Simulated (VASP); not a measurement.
Set up this calculation in VASP 6.6.1, as the native input.

```
Task                   : single point
Functional             : r2SCAN
Potentials or basis    : VASP PAW PBE potentials, release 64 (W_sv, S)
Cutoff                 : 520 eV
k mesh                 : 12 × 12 × 1
Occupations            : gaussian, width 0.01 eV
Spin                   : no spin polarisation
Dipole correction      : yes
Further INCAR settings : ALGO = Normal; EDIFF = 1e-07; NBANDS = 20
```

System: WS2, a slab with vacuum.

```xyz
3
Lattice="3.2757 0.0000 0.0000 -1.6379 2.7542 0.0000 0.0000 0.0000 30.8326" Properties=species:S:1:pos:R:3 pbc="T T T"
W     0.0000    1.8304    9.0000
S     1.6379    0.9209   10.5435
S     1.6379    0.9209    7.4565
```

This cell differs from its parent crystal: uniaxial x strain +3.0%.

These files were run (other wordings do the same):

POSCAR

```
WS2
1.0
    3.2757203611      0.0000000000      0.0000000000
   -1.6378601806      2.7542301441      0.0000000000
    0.0000000000      0.0000000000     30.8325707176
W S
1 2
Direct
    0.3322971431      0.6645942861      0.2918991116
    0.6671847618      0.3343695236      0.3419593137
    0.6671847618      0.3343695236      0.2418389095
```

INCAR.step1

```
SYSTEM = WS2
  PREC = Accurate
  ENCUT = 520
  ISMEAR = 0
  SIGMA = 0.01
  LREAL = .FALSE.
  LASPH = .TRUE.
  NELM = 80
  LDIPOL = .TRUE.
  IDIPOL = 3
  DIPOL = 0.5 0.5 0.292
  NBANDS = 20
  GGA = PE
  ALGO = Normal
  EDIFF = 1E-4
  LWAVE = .TRUE.
  LCHARG = .FALSE.
```

INCAR.step2

```
SYSTEM = WS2
  PREC = Accurate
  ENCUT = 520
  EDIFF = 1E-7
  ISMEAR = 0
  SIGMA = 0.01
  LREAL = .FALSE.
  LASPH = .TRUE.
  NELM = 80
  ALGO = Normal
  ISIF = 2
  LWAVE = .FALSE.
  LCHARG = .FALSE.
  LDIPOL = .TRUE.
  IDIPOL = 3
  DIPOL = 0.5 0.5 0.292
  METAGGA = R2SCAN
  LMIXTAU = .TRUE.
  NBANDS = 20
  ISTART = 1
```

KPOINTS

```
regular mesh
0
G
  12 12 1
  0 0 0
```

Potentials or basis: VASP PAW PBE potentials, release 64 (W_sv, S).

Launch:

```sh
$ cat potpaw_PBE.64/W_sv/POTCAR potpaw_PBE.64/S/POTCAR > POTCAR
$ cp INCAR.step1 INCAR
$ mpirun -np 1 vasp_std > vasp.out
$ cp INCAR.step2 INCAR
$ mpirun -np 1 vasp_std > vasp.out
```

Results of the run:

```yaml
Largest_force: 0.020 eV/Å
Band_gap_on_the_k_mesh: 1.53 eV (least direct gap 1.73 eV)
```

Caveat: the cell differs from its parent crystal (uniaxial x strain +3.0%); the PAW data sets were made with another functional, which shifts forces and pressure a little; spin-orbit coupling is left out, which moves the levels of the heavy elements.

Wall time 51 min on 1 thread of Oxide Virtual Turin-like Processor (shared host), peak memory 0.51 GiB.
